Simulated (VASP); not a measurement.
The system is CdTe.

```
Te Cd
1.0
     0.00000    3.27812    3.27812
     3.27812    0.00000    3.27812
     3.27812    3.27812    0.00000
Te Cd
1 1
Cartesian
  4.9224 4.9224 4.9224
  6.5510 6.5510 6.5510
```

Base run:

```yaml
Program: VASP 6.6.1
Functional: r2SCAN
Potentials_or_basis: VASP PAW PBE potentials, release 64 (Te, Cd)
Cutoff: 550 eV
k_mesh: 6 × 6 × 6, shifted
Occupations: fermi-dirac, width 0.01 eV
Spin: no spin polarisation
```

Its results: band gap on the k mesh 1.71 eV; pressure 0.1 GPa; largest force 0.078 eV/Å.

The run is repeated on the same cell with these changes: functional from r2SCAN to PBE; cutoff from 550 eV to 500 eV. What comes out?

Band gap on the k mesh 1.30 eV; pressure 1.2 GPa; largest force 0.079 eV/Å.

Caveats: spin-orbit coupling is left out, which moves the levels of the heavy elements; a shifted mesh leaves out Γ, where band edges can lie; the PAW data sets were made with another functional, which shifts forces and pressure a little (at least some runs).

A k mesh can miss the band edges.

Wall-clock times with 2 atoms in the input: PBE single point, 2 min; r2SCAN single point, 2.5 min. They ran on one MPI rank of Intel Xeon 8481C. Launch command: `mpirun -np 1 vasp_std > vasp.out`. Each time covers all that its run computed. The hosts were shared with other jobs, which can slow a run.
